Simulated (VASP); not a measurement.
# CdO: single point with PBE

The system is CdO.

```
Cd O
1.0
     0.00000    2.06617    2.06617
     2.06617    0.00000    2.06617
     2.06617    2.06617    0.00000
Cd O
1 1
Direct
  0.00000 0.00000 0.00000
  0.50000 0.50000 0.50000
```

```yaml
Program: VASP 6.6.1
Task: single point
Functional: PBE
Potentials_or_basis: VASP PAW PBE potentials, release 64 (Cd_sv_GW, O)
Cutoff: 700 eV
k_mesh: 16 × 16 × 16
Occupations: gaussian, width 0.1 eV
Spin: no spin polarisation
```

The pressure is 150.1 GPa. The band gap on the k mesh is 0.48 eV (least direct gap 4.07 eV).

Levels at points of the mesh, in eV from the valence-band top:
```tsv
k point	band 10	band 11	band 12	band 13	band 14	band 15	band 16	band 17
(0.00, 0.00, 0.00)	-7.77	-3.63	-3.63	-3.63	0.48	13.77	19.74	19.74
(0.50, 0.00, 0.00)	-7.14	-4.89	0.00	0.00	4.07	10.10	13.25	13.25
(0.50, 0.50, 0.00)	-6.78	-5.54	-5.04	-5.04	5.53	9.84	12.64	16.56
```

Run time: 90 s on 1 thread of Intel(R) Xeon(R) Platinum 8488C (Sapphire Rapids), with other jobs on the host, peak memory 0.24 GiB.

Caveat: the cell stands under pressure; semilocal functionals underestimate gaps, and a narrow one can read as zero. A k mesh can miss the band edges.
